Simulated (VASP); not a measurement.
Write the native input for VASP 6.6.1 that does the following.

```
Task                   : single point
Functional             : PBE
Potentials or basis    : VASP PAW PBE potentials, release 64 (Al, Fe, Co)
Cutoff                 : 520 eV
k mesh                 : 10 × 10 × 8
Occupations            : gaussian, width 0.1 eV
Spin                   : no spin polarisation
Dipole correction      : no
Further INCAR settings : ALGO = Fast; EDIFF = 1e-07; NBANDS = 34
```

The structure of Al4FeCo3 lies in POSCAR:

```
Al4FeCo3
1.0
    4.0361278953      0.0000000000      0.0000000000
    0.0000000000      4.0361278953      0.0000000000
    0.0000000000      0.0000000000      5.7113200556
Al Fe Co
4 1 3
Direct
    0.0000000000      0.5000000000      0.7471944327
    0.0000000000      0.5000000000      0.2528055673
    0.5000000000      0.0000000000      0.7471944327
    0.5000000000      0.0000000000      0.2528055673
    0.0000000000      0.0000000000      0.5000000000
    0.0000000000      0.0000000000      0.0000000000
    0.5000000000      0.5000000000      0.0000000000
    0.5000000000      0.5000000000      0.5000000000
```

The input as run:

INCAR

```
ALGO     = Fast           # electronic algorithm
EDIFF    = 1E-7           # SCF threshold, eV
ENCUT    = 520            # plane-wave cutoff, eV
GGA      = PE             # functional
ISIF     = 2              # what is computed and relaxed
ISMEAR   = 0              # smearing method
LASPH    = True           # aspherical terms in the spheres
LCHARG   = False          # write CHGCAR
LREAL    = False          # projectors in reciprocal space
LWAVE    = False          # write WAVECAR
NBANDS   = 34             # bands
NELM     = 100            # most SCF steps
PREC     = Accurate       # precision mode
SIGMA    = 0.1            # smearing width, eV
```

KPOINTS

```
k-points
0
Gamma
  10 10 8
```

Potentials or basis: VASP PAW PBE potentials, release 64 (Al, Fe, Co).

The run is started by

```console
$ cat potpaw_PBE.64/Al/POTCAR potpaw_PBE.64/Fe/POTCAR potpaw_PBE.64/Co/POTCAR > POTCAR
$ mpirun -np 1 vasp_std > vasp.out
```

Results of the run:

```yaml
Pressure: -0.1 GPa
Largest_force: 0.010 eV/Å
Band_gap_on_the_k_mesh: zero (an odd number of electrons rules out a gap without spin polarisation)
```

Caveat: the run has no spin polarisation.

Wall time 7.8 min on 1 thread of Intel(R) Xeon(R) Platinum 8259CL CPU @ 2.50GHz (Skylake/Cascade Lake), with other jobs on the host, peak memory 0.41 GiB.
